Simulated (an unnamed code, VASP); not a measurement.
## TaF3 in VASP and in the unnamed code

INCAR

```
SYSTEM = TaF3
ALGO = Fast ; EDIFF = 1E-7
EDIFFG = -0.01 ; ENCUT = 600
GGA = PE ; IBRION = 2
ISIF = 3 ; ISMEAR = 0
ISPIN = 2 ; KPAR = 4
LASPH = .True. ; LCHARG = .False.
LMAXMIX = 4 ; LORBIT = 11
LREAL = .False. ; LWAVE = .False.
MAGMOM = 0.98 0 0 0 ; NELM = 150
NSW = 100 ; PREC = Accurate
SIGMA = 0.1
```

The input KPOINTS:

```
k-points
0
Gamma
  12 12 12
  0 0 0
```

File POSCAR:

```
TaF3
1.0
    4.1623580646      0.0000000000      0.0000000000
    0.0000000000      4.1623580646      0.0000000000
    0.0000000000      0.0000000000      4.1623580646
Ta F
1 3
Direct
    0.5000000000      0.5000000000      0.5000000000
    0.0000000000      0.5000000000      0.5000000000
    0.5000000000      0.0000000000      0.5000000000
    0.5000000000      0.5000000000      0.0000000000
```

Input for the unnamed code:

```yaml
crystal:
  lattice:
    - [4.1623580646, 0.0, 0.0]
    - [0.0, 4.1623580646, 0.0]
    - [0.0, 0.0, 4.1623580646]
  atoms:
    - { symbol: Ta, position: [0.5, 0.5, 0.5], spin: 0.98 }
    - { symbol: F, position: [0.0, 0.5, 0.5] }
    - { symbol: F, position: [0.5, 0.0, 0.5] }
    - { symbol: F, position: [0.5, 0.5, 0.0] }
basis:
  ecutwfc: 420
kpoints:
  mp_grid: { grid: [12, 12, 12] }
hamiltonian:
  xc: pbe
scf:
  occupations: { method: gaussian, width: 0.1 }
output:
  forces: true
  stress: true
  eigenvalues: true
  populations: true
magnetization:
  spin_polarized: true
relax:
  adjacent_minimum: "off"
  f_tol: 0.01
  max_steps: 80
  cell: { stress_tol: 0.05 }
```

Alike in both runs: task relaxation of cell and atoms; functional PBE; k mesh 12 × 12 × 12; occupations gaussian, width 0.1 eV; collinear spin.

|  | VASP | unnamed code |
| --- | --- | --- |
| version | VASP 6.6.1 | unnamed code |
| potentials or method | VASP PAW PBE potentials, release 64 (Ta_pv, F) | scalar-relativistic, plane waves, PAW |
| plane-wave cutoff (eV) | 600 | 420 |
| valence electrons in the cell | 32 | 34 |

```tsv
	VASP	unnamed code	unnamed code less VASP
gap on the k mesh at the Fermi level, each at its own relaxed structure (eV)	none	none	-
net moment per atom (μB)	0.50	0.50	0.000
size of the moment on the site where the two differ most (μB)	1.54	0.89	-0.653
relaxed volume (Å³/atom)	18.03	18.05	+0.026
relaxed length of the cell vector where the two differ most in proportion (Å)	4.162	4.164	+0.0020
```

Site moments also hang on the region over which each program counts them. A gap of «none» marks a metal or a gap that the smearing closes. VASP's potentials hold 32 valence electrons a cell and the unnamed code's 34, so a difference there can come from the potentials and not from the codes.

Spin-orbit coupling is off throughout. Noted on VASP's run: the relaxation stopped at its first step, so nothing moved.

Cost of the runs:

- unnamed code: 88 s of wall time on 1 thread of an Arm Neoverse N1, started by `dft run input.yaml --threads 1 --pin off --max-ram 2560MiB --backend cpu --events-out ev --progress --plain --runs-dir out`.

Each time is that of a single run on a shared host, so it is rough. The unnamed code's time covers its whole relaxation, of 3 steps. The unnamed code was a development build. These times show the scale of the cost.
